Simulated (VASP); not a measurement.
Wanted: the native input for a VASP 6.6.1 run.

```
Task                   : relaxation of cell and atoms
Functional             : PBEsol
Potentials or basis    : VASP PAW PBE potentials, release 64 (Sn_d)
Cutoff                 : 500 eV
k mesh                 : 6 × 6 × 6
Occupations            : fermi-dirac, width 0.05 eV
Spin                   : no spin polarisation
Dipole correction      : no
Further INCAR settings : ALGO = Normal; EDIFF = 1e-07; IBRION = 2; EDIFFG = -0.03; NSW = 80; ISIF = 3
```

The structure of Sn lies in POSCAR:

```
Sn
1.0
    0.0000000000      3.2333000000      3.2333000000
    3.2333000000      0.0000000000      3.2333000000
    3.2333000000      3.2333000000      0.0000000000
Sn
2
Direct
    0.0000000000      0.0000000000      0.0000000000
    0.2500000000      0.2500000000      0.2500000000
```

This isn't the form of Sn at room conditions, which is tetragonal (white tin).

The input as run:

INCAR

```
PREC = Accurate
ENCUT = 500
EDIFF = 1E-7
ISMEAR = -1
SIGMA = 0.05
LREAL = False
LASPH = True
NELM = 120
ALGO = Normal
ISIF = 3
LWAVE = False
LCHARG = False
GGA = PS
IBRION = 2
NSW = 80
EDIFFG = -0.03
GGA_COMPAT = False
NELMIN = 4
```

KPOINTS

```
regular mesh
0
Gamma
  6 6 6
```

Potentials or basis: VASP PAW PBE potentials, release 64 (Sn_d).

The run is started by

```bash
$ cat potpaw_PBE.64/Sn_d/POTCAR > POTCAR
$ mpirun -np 1 vasp_std > vasp.out
```

Results of the run:

| Quantity | Value |
| --- | --- |
| Relaxed volume | 34.97 Å³/atom |
| Relaxed cell | a = 4.625 Å, b = 4.625 Å, c = 4.625 Å, α = 60.00°, β = 60.00°, γ = 60.00° |
| Space group after relaxing (to 0.1 Å) | Fd-3m (No. 227) |
| Energy gained by relaxing | 5.4 meV/atom |
| Ionic steps | 3 |
| Pressure after relaxing | 0.0 GPa |
| Band gap on the k mesh | zero (bands 14 and 15 overlap by 0.19 eV) |

Caveat: the PAW data sets were made with another functional, which shifts forces and pressure a little; spin-orbit coupling is left out, which moves the levels of the heavy elements.

It took 42 s on 1 thread of Intel(R) Xeon(R) Platinum 8375C CPU @ 2.90GHz (Ice Lake) (shared host), peak memory 0.21 GiB.
